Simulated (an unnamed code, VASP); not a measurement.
Two plane-wave programs on BaTe

```xyz
4
Lattice="5.9702 0.0000 0.0000 -2.9851 5.1704 0.0000 0.0000 0.0000 7.0024" Properties=species:S:1:pos:R:3 pbc="T T T"
Ba    2.9851    1.7235    0.4383
Ba    0.0000    3.4469    3.9395
Te    2.9851    1.7235    3.9397
Te    0.0000    3.4469    0.4384
```

Alike in both runs: task single point; functional r2SCAN; k mesh 8 × 8 × 4; occupations gaussian, width 0.05 eV; no spin polarisation.

|  | VASP | unnamed code |
| --- | --- | --- |
| version | VASP 6.6.1 | unnamed code |
| potentials or method | VASP PAW PBE potentials, release 64 (Ba_sv, Te) | scalar-relativistic, plane waves, PAW |
| plane-wave cutoff (eV) | 520 | 500 |
| valence electrons in the cell | 32 | 52 |

```csv
,VASP,unnamed code,unnamed code less VASP
gap on the k mesh at the Fermi level (eV),2.28,2.35,+0.069
least direct gap on the mesh (eV),2.58,2.62,+0.040
pressure (GPa),0.2,0.0,-0.24
"traceless stress, the component that is largest in VASP (GPa)",0.07,0.01,-0.058
```

VASP's potentials were made for PBE, not for r2SCAN. VASP's potentials hold 32 valence electrons a cell and the unnamed code's 52, so a difference there can come from the potentials and not from the codes.

Neither program's run includes spin-orbit coupling.

How long it took:

|  | VASP | unnamed code |
| --- | --- | --- |
| wall time | not given | 23 s |
| run on | 1 core | 2 threads |
| processor | virtual AMD Turin | Arm Neoverse V2 |
| launch command | `mpirun -np 1 vasp_std > vasp.out` | `dft run input.yaml --threads 2 --pin off --max-ram 2662MiB --backend cpu --events-out ev --progress --plain --runs-dir out` |

Each time is that of a single run on a host shared with other jobs, which can slow it. A run may also have computed things that aren't shown. The unnamed code was a development build. These times show the scale of the cost.
